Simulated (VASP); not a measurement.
Write the native input for VASP 6.6.1 that does the following.

```yaml
Task: single point
Functional: PBEsol
Potentials_or_basis: VASP PAW PBE potentials, release 64 (Hf_pv, In_d, Si, O)
Cutoff: 520 eV
k_mesh: 5 × 5 × 4
Occupations: fermi-dirac, width 0.05 eV
Spin: no spin polarisation
Dipole_correction: no
Further_INCAR_settings: ALGO = Normal; EDIFF = 1e-06; NBANDS = 63
```

The structure of HfIn4SiO6 lies in POSCAR:

```
HfIn4SiO6
1.0
    5.6986700000      0.0038100000      0.0155900000
   -0.7050600000      6.1081500000     -0.0057500000
   -2.7371800000     -1.3955700000      6.6307600000
Hf In Si O
1 4 1 6
Direct
    0.1179300000      0.0155600000      0.1329200000
    0.3884200000      0.9990100000      0.7289100000
    0.7586500000      0.0084200000      0.4958600000
    0.2346100000      0.4884100000      0.5330000000
    0.5964900000      0.4821100000      0.2052800000
    0.8677800000      0.4402900000      0.8554400000
    0.5531600000      0.3873800000      0.7929000000
    0.9345400000      0.3848300000      0.6559600000
    0.9841400000      0.2621800000      0.0034700000
    0.9908300000      0.6980600000      0.9845200000
    0.0866500000      0.0649300000      0.3937400000
    0.4868000000      0.1088300000      0.2179900000
```

The input as run:

INCAR

```
SYSTEM = HfIn4SiO6
PREC = Accurate ; ENCUT = 520
EDIFF = 1E-6 ; ISMEAR = -1
SIGMA = 0.05 ; LREAL = .False.
LASPH = .True. ; NELM = 80
ALGO = Normal ; ISIF = 2
LWAVE = .False. ; LCHARG = .False.
GGA = PS ; NBANDS = 63
```

KPOINTS

```
regular mesh
0
Gamma
  5 5 4
  0 0 0
```

Potentials or basis: VASP PAW PBE potentials, release 64 (Hf_pv, In_d, Si, O).

Command:

```sh
$ cat potpaw_PBE.64/Hf_pv/POTCAR potpaw_PBE.64/In_d/POTCAR potpaw_PBE.64/Si/POTCAR potpaw_PBE.64/O/POTCAR > POTCAR
$ mpirun -np 1 vasp_std > vasp.out
```

It gave:

```yaml
Pressure: -3.3 GPa
Largest_force: 0.313 eV/Å
Band_gap_on_the_k_mesh: 0.83 eV (least direct gap 1.13 eV)
```

Caveat: the cell stands under tension; the PAW data sets were made with another functional, which shifts forces and pressure a little; spin-orbit coupling is left out, which moves the levels of the heavy elements.

Wall time 22 min on 1 thread of Intel Xeon 8481C, on a shared host, peak memory 0.75 GiB.
